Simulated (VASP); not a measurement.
Input of a VASP 6.6.1 run:

Contents of INCAR:

```
SYSTEM = LuIn2SiAu2
PREC = Accurate
ENCUT = 520
EDIFF = 1E-7
ISMEAR = 0
SIGMA = 0.1
LREAL = .FALSE.
LASPH = .TRUE.
NELM = 100
ALGO = Fast
ISIF = 2
LWAVE = .FALSE.
LCHARG = .FALSE.
GGA = PE
NBANDS = 48
```

The input KPOINTS:

```
Automatic mesh
0
G
  8 8 4
  0 0 0
```

POSCAR

```
LuIn2SiAu2
1.0
    4.1382300009      0.0000000000      0.0000000000
    0.0000000000      4.1382300009      0.0000000000
    0.0000000000      0.0000000000      7.5559930872
Lu In Si Au
1 2 1 2
Direct
    0.5000000000      0.5000000000      0.0000000000
    0.5000000000      0.0000000000      0.3570468114
    0.0000000000      0.5000000000      0.6429531886
    0.0000000000      0.0000000000      0.0000000000
    0.5000000000      0.0000000000      0.7295573006
    0.0000000000      0.5000000000      0.2704426994
```

Potentials or basis: VASP PAW PBE potentials, release 64 (Lu, In_d, Si, Au).

Command:

```bash
$ cat potpaw_PBE.64/Lu/POTCAR potpaw_PBE.64/In_d/POTCAR potpaw_PBE.64/Si/POTCAR potpaw_PBE.64/Au/POTCAR > POTCAR
$ mpirun -np 1 vasp_std > vasp.out
```

Problem. What does it give for the pressure?

Solution. 0.0 GPa.

Problem. What does it give for the band gap on the k mesh?

Solution. Zero (an odd number of electrons rules out a gap without spin polarisation).

Problem. Estimate the largest force.

Solution. 0.016 eV/Å.

Forces on the atoms (eV/Å):
```
Lu   0.000  0.000  0.000
In   0.000  0.000 -0.001
In   0.000  0.000  0.001
Si   0.000  0.000  0.000
Au   0.000  0.000 -0.016
Au   0.000  0.000  0.016
```

Caveat: spin-orbit coupling is left out, which moves the levels of the heavy elements.

Run time: the PBE single point behind this (6 atoms in its input) took 27 min of wall time on one MPI rank of AMD EPYC 7571. The host was shared, so the time is rough.
